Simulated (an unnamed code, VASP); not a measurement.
Cr: VASP beside the unnamed code

```xyz
2
Lattice="-2.2206 2.2206 1.2245 2.2206 -2.2206 1.2245 2.2206 2.2206 -1.2245" Properties=species:S:1:pos:R:3 pbc="T T T"
Cr    0.0000    0.0000    0.0000
Cr    0.0000    2.2206    0.6122
```

Alike in both runs: functional r2SCAN; k mesh 8 × 8 × 8; occupations gaussian, width 0.1 eV; no spin polarisation.

The unnamed code relaxed the structure, and its values are those at the end. VASP's run is a single point on that final structure, the one shown.

|  | VASP | unnamed code |
| --- | --- | --- |
| version | VASP 6.6.1 | unnamed code |
| potentials or method | VASP PAW PBE potentials, release 64 (Cr_sv) | scalar-relativistic, plane waves, PAW |
| plane-wave cutoff (eV) | 770 | 500 |
| valence electrons in the cell | 28 | 28 |

The unnamed code gave:

* gap on the k mesh at the Fermi level (eV): none
* pressure (GPa): 0.0

Task: What did VASP give for the same quantities?

Result: gap on the k mesh at the Fermi level (eV): none; pressure (GPa): -0.5.

VASP's potentials were made for PBE, not for r2SCAN. A gap of «none» marks a metal or a gap that the smearing closes.

The k mesh is coarse, so the values compare programs but aren't converged.
